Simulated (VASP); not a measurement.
FeS2, 6 atoms in the cell. The structure is orthorhombic, space group Pnnm (No. 58). Conventional cell: a = 4.475 Å, b = 5.502 Å, c = 3.459 Å, α = 90.00°, β = 90.00°, γ = 90.00°. Fe (site symmetry 2/m) has 6 S at 2.28 to 2.30 Å within 3.0 Å. Within 2.8 Å of S (site symmetry m) lie 1 S at 2.14 Å and 3 Fe at 2.28 to 2.30 Å. 

| Quantity | Value |
| --- | --- |
| Program | VASP 6.6.1 |
| Task | single point |
| Functional | PBE |
| Potentials or basis | VASP PAW PBE potentials, release 64 (Fe_sv, S) |
| Cutoff | 690 eV |
| k mesh | 3 × 3 × 4 |
| Occupations | gaussian, width 0.05 eV |
| Spin | collinear spin, antiferromagnetic start |
| Starting moments | [4.0, -4.0, 0.0, 0.0, 0.0, 0.0] μB |
| Hubbard terms | Fe d U = 4.0 eV |
| Dipole correction | no |
| Further INCAR settings | ALGO = Normal; EDIFF = 1e-06; NBANDS = 41 |

Potentials or basis: VASP PAW PBE potentials, release 64 (Fe_sv, S).

Command:

```sh
$ cat potpaw_PBE.64/Fe_sv/POTCAR potpaw_PBE.64/S/POTCAR > POTCAR
$ mpirun -np 1 vasp_std > vasp.out
```

Hardware: 1 thread of Intel(R) Xeon(R) Platinum 8259CL CPU @ 2.50GHz (Skylake/Cascade Lake), on a shared host.

Task: How long does it take, and how much memory?

Result: Run time: 3.3 min on 1 thread of Intel(R) Xeon(R) Platinum 8259CL CPU @ 2.50GHz (Skylake/Cascade Lake), on a shared host, peak memory 0.31 GiB. Counts: scf iterations 22, k points 12.
